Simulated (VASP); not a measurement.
# GeSe in VASP: further runs, part 2 of 2

VASP 6.6.1. Earlier steps stand in the parts before.

### Step 3. Single point, PBE+D3(BJ) (layers slid over each other)

Input file INCAR:

```
SYSTEM = GeSe
PREC     = Accurate       ! precision mode
ENCUT    = 410            ! plane-wave cutoff, eV
EDIFF    = 1E-6           ! SCF threshold, eV
ISMEAR   = 0              ! smearing method
SIGMA    = 0.05           ! smearing width, eV
LREAL    = .FALSE.        ! projectors in reciprocal space
LASPH    = .TRUE.         ! aspherical terms in the spheres
NELM     = 120            ! most SCF steps
ALGO     = Normal         ! electronic algorithm
ISIF     = 2              ! what is computed and relaxed
LWAVE    = .FALSE.        ! write WAVECAR
LCHARG   = .TRUE.         ! write CHGCAR
LDIPOL   = .TRUE.       
IDIPOL   = 3            
DIPOL    = 0.5 0.5 0.395
GGA      = PE             ! functional
IVDW     = 12             ! dispersion correction
LELF     = .TRUE.         ! ELF
LVHAR    = .TRUE.       
LVACPOTAV= .TRUE.       
NBANDS   = 50             ! bands
GGA_COMPAT= .FALSE.      
NELMDL   = -8
```

Input file KPOINTS:

```
Automatic mesh
0
G
  7 6 1
  0 0 0
```

Input file POSCAR:

```
GeSe
1.0
    3.9628572741      0.0000000000      0.0000000000
    0.0000000000      4.2334888656      0.0000000000
    0.0000000000      0.0000000000     22.7020379072
Ge Se
4 4
Direct
    0.7500000000      0.5989649146      0.2021365043
    0.2500000000      0.0989649146      0.3088757230
    1.3750000000      1.1989649146      0.4801300033
    0.8750000000      0.6989649146      0.5868692220
    0.2500000000      0.0174857244      0.1982200901
    0.7500000000      0.5174857244      0.3127921371
    0.8750000000      0.6174857244      0.4762135892
    1.3750000000      1.1174857244      0.5907856362
```

Potentials or basis: VASP PAW PBE potentials, release 64 (Ge_d, Se).

Run with:

```sh
$ cat potpaw_PBE.64/Ge_d/POTCAR potpaw_PBE.64/Se/POTCAR > POTCAR
$ mpirun -np 1 vasp_std > vasp.out
```

OUTCAR:

```text
SYSTEM = GeSe
   PREC = Accurate
   ENCUT = 410
   EDIFF = 1E-6
   ISMEAR = 0
   LREAL = .FALSE.
   LASPH = .TRUE.
   NELM = 120
   ISIF = 2
   GGA = PE
   IVDW = 12
   NELMDL = -8
 IVDW          = 12

 ion  position               nearest neighbor table
   1  0.750  0.599  0.202-   6 2.54   5 2.66   5 2.66
   2  0.250  0.099  0.309-   5 2.54   6 2.66   6 2.66
   3  0.375  0.199  0.480-   8 2.54   7 2.66   7 2.66
   4  0.875  0.699  0.587-   7 2.54   8 2.66   8 2.66
   5  0.250  0.017  0.198-   2 2.54   1 2.66   1 2.66
   6  0.750  0.517  0.313-   1 2.54   2 2.66   2 2.66
   7  0.875  0.617  0.476-   4 2.54   3 2.66   3 2.66
   8  0.375  0.117  0.591-   3 2.54   4 2.66   4 2.66

  LATTYP: Found a simple orthorhombic cell.
 ALAT       =     3.9628572741
 B/A-ratio  =     1.0682920360
 C/A-ratio  =     5.7287044011

  Lattice vectors:

 A1 = (   3.9628572741,   0.0000000000,   0.0000000000)
 A2 = (   0.0000000000,   4.2334888656,   0.0000000000)
 A3 = (   0.0000000000,   0.0000000000,  22.7020379072)

Analysis of symmetry for initial positions (statically):
=====================================================================
 Subroutine PRICEL returns:
 Original cell was already a primitive cell.

 Routine SETGRP: Setting up the symmetry group for a
 simple orthorhombic supercell.

 Subroutine GETGRP returns: Found  1 space group operations
 (whereof  1 operations were pure point group operations)
 out of a pool of  8 trial point group operations.

The static configuration has the point symmetry C_1 .

Analysis of symmetry for dynamics (positions and initial velocities):
=====================================================================
 Subroutine PRICEL returns:
 Original cell was already a primitive cell.

 Routine SETGRP: Setting up the symmetry group for a
 simple orthorhombic supercell.

 Subroutine GETGRP returns: Found  1 space group operations
 (whereof  1 operations were pure point group operations)
 out of a pool of  8 trial point group operations.

The dynamic configuration has the point symmetry C_1 .

 Subroutine INISYM returns: Found  1 space group operations
 (whereof  1 operations are pure point group operations),
 and found     1 'primitive' translations

----------------------------------------------------------------------------------------

                                     Primitive cell

  volume of cell :     380.8656

  direct lattice vectors                    reciprocal lattice vectors
     3.962857274  0.000000000  0.000000000     0.252343178  0.000000000  0.000000000
     0.000000000  4.233488866  0.000000000     0.000000000  0.236211794  0.000000000
     0.000000000  0.000000000 22.702037907     0.000000000  0.000000000  0.044048909

  length of vectors
     3.962857274  4.233488866 22.702037907     0.252343178  0.236211794  0.044048909

  position of ions in fractional coordinates (direct lattice)
     0.750000000  0.598964915  0.202136504
     0.250000000  0.098964915  0.308875723
     0.375000000  0.198964915  0.480130003
     0.875000000  0.698964915  0.586869222
     0.250000000  0.017485724  0.198220090
[... 48 lines left out ...]
  0.142857  0.166667  0.000000      2.000000
[... 14 lines left out ...]
  0.285714  0.500000  0.000000      2.000000
  0.428571  0.500000  0.000000      2.000000
   k-points           NKPTS =     22   k-points in BZ     NKDIM =     22   number of bands    NBANDS=     50
   number of dos      NEDOS =    301   number of ions     NIONS =      8
   total plane-waves  NPLWV = 117600
   dimension x,y,z NGX =    28 NGY =   28 NGZ =  150
   dimension x,y,z NGXF=    56 NGYF=   56 NGZF=  300
   ions per type =               4   4
   NGX,Y,Z   is equivalent  to a cutoff of  11.75, 11.00, 10.98 a.u.
   NGXF,Y,Z  is equivalent  to a cutoff of  23.49, 21.99, 21.97 a.u.
 SYSTEM =  GeSe
   PREC   = accura    normal or accurate (medium, high low for compatibility)
   ISTART =      0    job   : 0-new  1-cont  2-samecut
   ICHARG =      2    charge: 1-file 2-atom 10-const
   ISPIN  =      1    spin polarized calculation?
   LNONCOLLINEAR =      F non collinear calculations
   LSORBIT =      F    spin-orbit coupling
   LASPH  =      T    aspherical Exc in radial PAW
   ENCUT  =  410.0 eV  30.13 Ry    5.49 a.u.   6.54  6.99 37.48*2*pi/ulx,y,z
   NELM   =    120;   NELMIN=  2; NELMDL= -8     # of ELM steps
   EDIFF  = 0.1E-05   stopping-criterion for ELM
   LREAL  =      F    real-space projection
   EDIFFG = 0.1E-04   stopping-criterion for IOM
   NSW    =      0    number of steps for IOM
   IBRION =     -1    ionic relax: 0-MD 1-quasi-New 2-CG
   NFREE  =      0    steps in history (QN), initial steepest desc. (CG)
   ISIF   =      2    stress and relaxation
   ISYM   =      2    0-nonsym 1-usesym 2-fastsym
   POTIM  = 0.5000    time-step for ionic-motion
   TEBEG  =    0.0;   TEEND  =   0.0 temperature during run
   PSTRESS=    0.0 pullay stress
   NELECT =      80.0000    total number of electrons
   NUPDOWN=      -1.0000    fix difference up-down
   EMIN   =  10.00;   EMAX   =-10.00  energy-range for DOS
   EFERMI =   0.00;   METHOD = LEGACY
   ISMEAR =     0;   SIGMA  =   0.05  broadening in eV -4-tet -1-fermi 0-gaus
   EFERMI_NEDOS =   21; number of points for ismear=-14 and -15
   IALGO  =     38    algorithm
   IMIX   =      4    mixing-type and parameters
     AMIX     =   0.40;   BMIX     =  1.00
     AMIX_MAG =   1.60;   BMIX_MAG =  1.00
  volume/ion in A,a.u.               =      47.61       321.28
  Fermi-wavevector in a.u.,A,eV,Ry     =   0.973153  1.838992 12.885070  0.947026
  Thomas-Fermi vector in A             =   2.103509
   LORBIT       =      0    0 simple, 1 ext, 2 COOP (PROOUT), +10 PAW based schemes
   GGA     = PE    functional components
   LHFCALC =     F    Hartree Fock is set to
   AEXX    =    0.0000 exact exchange contribution
   IVDW    =    12    specifies the selected vdW correction
   LEPSILON=     F    determine dielectric tensor
   LRPA    =     F    only Hartree local field effects (RPA)
 non-spin polarized calculation
 Gauss-broadening in eV      SIGMA  =   0.05
  energy-cutoff  :      410.00
  volume of cell :      380.87
 maximum number of plane-waves:      7222
 NGX is ok and might be reduce to    28
   NGX = 13   NGY = 13   NGZ = 75

 dipolmoment           0.000000      0.000000     -0.000003 electrons x Angstroem

 number of electron      80.0000006 magnetization

 dipolmoment           0.000000      0.000000      0.000315 electrons x Angstroem

 Free energy of the ion-electron system (eV)
  ---------------------------------------------------
  ext. energy  EPLUGINS =         0.00000000
  ---------------------------------------------------
  free energy    TOTEN  =       -33.69335960 eV

  energy without entropy =      -33.69335960  energy(sigma->0) =      -33.69335960

 E-fermi :  -0.0880     XC(G=0):  -5.4347

 val. band max:       -0.3028862230   @ k =   0.0000   0.3333   0.0000
 cond. band min:       0.8345559054   @ k =   0.4286   0.0000   0.0000
 fundamental gap:      1.1374421284
 Fermi energy:        -0.0880497811

 k-point     1 :       0.0000    0.0000    0.0000
  band No.  band energies     occupation
      1     -24.8121      2.00000
      2     -24.8115      2.00000
      3     -24.8088      2.00000
      4     -24.8084      2.00000
      5     -24.7909      2.00000
      6     -24.7906      2.00000
[... 1155 lines left out ...]
     49       5.0616      0.00000
     50       5.0928      0.00000

------------------------ aborting loop because EDIFF is reached ----------------------------------------

 Edisp (eV)   -2.20211

 E8    (eV) :    -0.9737

  FORCE on cell =-STRESS in cart. coord.  units (eV):
  Direction    XX          YY          ZZ          XY          YZ          ZX
  --------------------------------------------------------------------------------------
  -------------------------------------------------------------------------------------
  Total      -0.12260    -0.11580    -0.81141     0.00289     0.10936     0.12163
  in kB      -0.51576    -0.48715    -3.41332     0.01215     0.46006     0.51165
  external pressure =       -1.47 kB  Pullay stress =        0.00 kB

 VOLUME and BASIS-vectors are now :
 -----------------------------------------------------------------------------
  energy-cutoff  :      410.00
  volume of cell :      380.87
      direct lattice vectors                 reciprocal lattice vectors
     3.962857274  0.000000000  0.000000000     0.252343178  0.000000000  0.000000000
     0.000000000  4.233488866  0.000000000     0.000000000  0.236211794  0.000000000
     0.000000000  0.000000000 22.702037907     0.000000000  0.000000000  0.044048909

 POSITION                                       TOTAL-FORCE (eV/Angst)
 -----------------------------------------------------------------------------------
      2.97214      2.53571      4.58891        -0.001065     -0.017561     -0.013902
      0.99071      0.41897      7.01211         0.000306     -0.017129      0.146131
      1.48607      0.84232     10.89993         0.004114      0.003911     -0.131084
      3.46750      2.95906     13.32313         0.001885     -0.027624      0.005378
      0.99071      0.07403      4.50000        -0.008212      0.001002     -0.012903
      2.97214      2.19077      7.10102        -0.011950      0.013858      0.037280
      3.46750      2.61412     10.81102         0.009236      0.026383     -0.022922
      1.48607      0.49737     13.41204         0.005686      0.017159     -0.007977
 -----------------------------------------------------------------------------------
    total drift:                               -0.000021     -0.003995      0.001291

  FREE ENERGIE OF THE ION-ELECTRON SYSTEM (eV)
  ---------------------------------------------------
  free  energy   TOTEN  =       -35.8954675527 eV

  energy  without entropy=      -35.8954675527  energy(sigma->0) =      -35.89546755

 vacuum level on the upper side and lower side of the slab         4.294         4.291
```

Run time: 13 min. Hardware: 1 thread of Oxide Virtual Turin-like, shared host; peak memory 0.44 GiB.

What came out:

| Quantity | Value |
| --- | --- |
| Free energy | -35.8955 eV |
| Largest force | 0.147 eV/Å |
| Band gap on the k mesh | 1.14 eV (least direct gap 1.41 eV) |
| Dispersion energy per atom | -0.275 eV |

Forces on the atoms (eV/Å):
```
Ge  -0.001 -0.018 -0.014
Ge   0.000 -0.017  0.146
Ge   0.004  0.004 -0.131
Ge   0.002 -0.028  0.005
Se  -0.008  0.001 -0.013
Se  -0.012  0.014  0.037
Se   0.009  0.026 -0.023
Se   0.006  0.017 -0.008
```

Caveat: the cell differs from its parent crystal (layers slid over each other).

### Step 4. Single point, PBE+D3(BJ) (layers slid over each other)

Input file INCAR:

```
ALGO     = Normal         # electronic algorithm
DIPOL    = 0.5 0.5 0.395
EDIFF    = 1E-6           # SCF threshold, eV
ENCUT    = 410            # plane-wave cutoff, eV
GGA      = PE             # functional
GGA_COMPAT= False        
IDIPOL   = 3            
ISIF     = 2              # what is computed and relaxed
ISMEAR   = 0              # smearing method
IVDW     = 12             # dispersion correction
LASPH    = True           # aspherical terms in the spheres
LCHARG   = False          # write CHGCAR
LDIPOL   = True         
LREAL    = False          # projectors in reciprocal space
LWAVE    = False          # write WAVECAR
NBANDS   = 50             # bands
NELM     = 120            # most SCF steps
NELMDL   = -8           
PREC     = Accurate       # precision mode
SIGMA    = 0.05           # smearing width, eV
```

Input file KPOINTS:

```
k-points
0
Gamma
  7 6 1
```

Input file POSCAR:

```
GeSe
1.0
    3.9628572741      0.0000000000      0.0000000000
    0.0000000000      4.2334888656      0.0000000000
    0.0000000000      0.0000000000     22.7020379072
Ge Se
4 4
Direct
    0.7500000000      0.5989649146      0.2021365043
    0.2500000000      0.0989649146      0.3088757230
    1.5000000000      1.2989649146      0.4801300033
    1.0000000000      0.7989649146      0.5868692220
    0.2500000000      0.0174857244      0.1982200901
    0.7500000000      0.5174857244      0.3127921371
    1.0000000000      0.7174857244      0.4762135892
    1.5000000000      1.2174857244      0.5907856362
```

Run with:

```sh
$ cat potpaw_PBE.64/Ge_d/POTCAR potpaw_PBE.64/Se/POTCAR > POTCAR
$ mpirun -np 1 vasp_std > vasp.out
```

It took 11 min on 1 thread of Oxide Virtual Turin-like, shared host; peak memory 0.44 GiB.

The run converged. Its results:

| Quantity | Value |
| --- | --- |
| Free energy | -35.9176 eV |
| Largest force | 0.171 eV/Å |
| Band gap on the k mesh | 1.20 eV (least direct gap 1.48 eV) |
| Dispersion energy per atom | -0.275 eV |

Forces on the atoms (eV/Å):
```
Ge  -0.001 -0.003 -0.017
Ge   0.000 -0.027  0.169
Ge   0.010  0.017 -0.153
Ge   0.002 -0.012  0.006
Se  -0.010 -0.009 -0.029
Se  -0.011  0.011  0.089
Se   0.004  0.014 -0.074
Se   0.005  0.009  0.011
```

Levels at points of the mesh, in eV from the valence-band top:
```csv
k point,band 38,band 39,band 40,band 41,band 42,band 43
"(0.00, 0.00, 0.00)",-1.71,-0.78,-0.51,1.38,2.38,2.92
"(0.00, 0.50, 0.00)",-0.35,-0.31,-0.27,1.61,1.67,1.70
```

Caveat: the cell differs from its parent crystal (layers slid over each other).

### Step 5. The runs side by side

| cell | gap on the mesh (eV) | largest force (eV/Å) |
| --- | --- | --- |
| as given, atomic positions A | 1.24 | 0.20 |
| as given, atomic positions B | 1.14 | 0.15 |
| as given, atomic positions C | 1.20 | 0.17 |

Alike in all rows: task single point; level PBE+D3(BJ); potentials or basis VASP PAW PBE potentials, release 64 (Ge_d, Se); no spin polarisation; k mesh 7 × 6 × 1; cutoff (eV) 410; smearing gaussian 0.05 eV.

Absolute energies hang on the potentials; compare differences alone.
